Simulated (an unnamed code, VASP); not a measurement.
# VN: VASP beside the unnamed code

The input INCAR:

```
SYSTEM = VN
ALGO     = Normal         ! electronic algorithm
DIPOL    = 0.5 0.5 0.500
EDIFF    = 1E-6           ! SCF threshold, eV
ENCUT    = 520            ! plane-wave cutoff, eV
GGA      = PS             ! functional
IDIPOL   = 3            
ISIF     = 2              ! what is computed and relaxed
ISMEAR   = 0              ! smearing method
LASPH    = .True.         ! aspherical terms in the spheres
LCHARG   = .True.         ! write CHGCAR
LDIPOL   = .True.       
LELF     = .True.         ! ELF
LREAL    = .False.        ! projectors in reciprocal space
LVACPOTAV= .True.       
LVHAR    = .True.       
LWAVE    = .False.        ! write WAVECAR
NBANDS   = 66             ! bands
NELM     = 100            ! most SCF steps
PREC     = Accurate       ! precision mode
SIGMA    = 0.1            ! smearing width, eV
```

File KPOINTS:

```
k-points
0
Gamma
  12 12 1
  0 0 0
```

Contents of POSCAR:

```
VN
1.0
    2.8799338846      0.0000000000      0.0000000000
    0.0000000000      2.8799338846      0.0000000000
    0.0000000000      0.0000000000     25.1821038960
V N
6 6
Direct
    0.5000000000      0.5000000000      0.2978305558
    0.0000000000      0.0000000000      0.3786983335
    0.5000000000      0.5000000000      0.4595661112
    0.0000000000      0.0000000000      0.5404338888
    0.5000000000      0.5000000000      0.6213016665
    0.0000000000      0.0000000000      0.7021694442
    0.0000000000      0.0000000000      0.2978305558
    0.5000000000      0.5000000000      0.3786983335
    0.0000000000      0.0000000000      0.4595661112
    0.5000000000      0.5000000000      0.5404338888
    0.0000000000      0.0000000000      0.6213016665
    0.5000000000      0.5000000000      0.7021694442
```

Input for the unnamed code:

```yaml
crystal:
  lattice:
    - [2.8799338846, 0.0, 0.0]
    - [0.0, 2.8799338846, 0.0]
    - [0.0, 0.0, 25.182103896]
  atoms:
    - { symbol: V, position: [0.5, 0.5, 0.2978305558] }
    - { symbol: "N", position: [0.0, 0.0, 0.2978305558] }
    - { symbol: V, position: [0.0, 0.0, 0.3786983335] }
    - { symbol: "N", position: [0.5, 0.5, 0.3786983335] }
    - { symbol: V, position: [0.5, 0.5, 0.4595661112] }
    - { symbol: "N", position: [0.0, 0.0, 0.4595661112] }
    - { symbol: V, position: [0.0, 0.0, 0.5404338888] }
    - { symbol: "N", position: [0.5, 0.5, 0.5404338888] }
    - { symbol: V, position: [0.5, 0.5, 0.6213016665] }
    - { symbol: "N", position: [0.0, 0.0, 0.6213016665] }
    - { symbol: V, position: [0.0, 0.0, 0.7021694442] }
    - { symbol: "N", position: [0.5, 0.5, 0.7021694442] }
basis:
  ecutwfc: 420
kpoints:
  mp_grid: { grid: [12, 12, 1] }
hamiltonian:
  xc: pbesol
scf:
  occupations: { method: gaussian, width: 0.1 }
output:
  forces: true
  stress: true
  eigenvalues: true
efield:
  axis: 3
  dipole_correction: true
  ramp_width: 0.04
```

Alike in both runs: task single point; functional PBEsol; k mesh 12 × 12 × 1; occupations gaussian, width 0.1 eV; no spin polarisation.

```csv
,VASP,unnamed code
version,VASP 6.6.1,unnamed code
potentials or method,"VASP PAW PBE potentials, release 64 (V_sv, N)","scalar-relativistic, plane waves, PAW"
plane-wave cutoff (eV),520,420
valence electrons in the cell,108,108
```

|  | VASP | unnamed code | unnamed code less VASP |
| --- | --- | --- | --- |
| gap on the k mesh at the Fermi level (eV) | none | none | - |
| rms of the force components (eV/Å) | 0.784 | 0.789 | +0.0052 |
| work function, face that differs most (eV) | 3.44 | 3.44 | 0.000 |

VASP's potentials were made for PBE, not for PBEsol. A gap of «none» marks a metal or a gap that the smearing closes.

Run times:

|  | VASP | unnamed code |
| --- | --- | --- |
| wall time | not given | 61 s |
| run on | 1 core | 1 thread |
| processor | Intel Xeon 8259CL | Intel Xeon at 2.5 GHz (Skylake/Cascade Lake) |
| launch command | `mpirun -np 1 vasp_std > vasp.out` | `dft run input.yaml --threads 1 --pin off --max-ram 2560MiB --backend cpu --events-out ev --progress --plain --runs-dir out` |

Each time is that of a single run on a host shared with other jobs, which can slow it. A time includes anything else that the run computed. The unnamed code was a development build. These times show the scale of the cost.
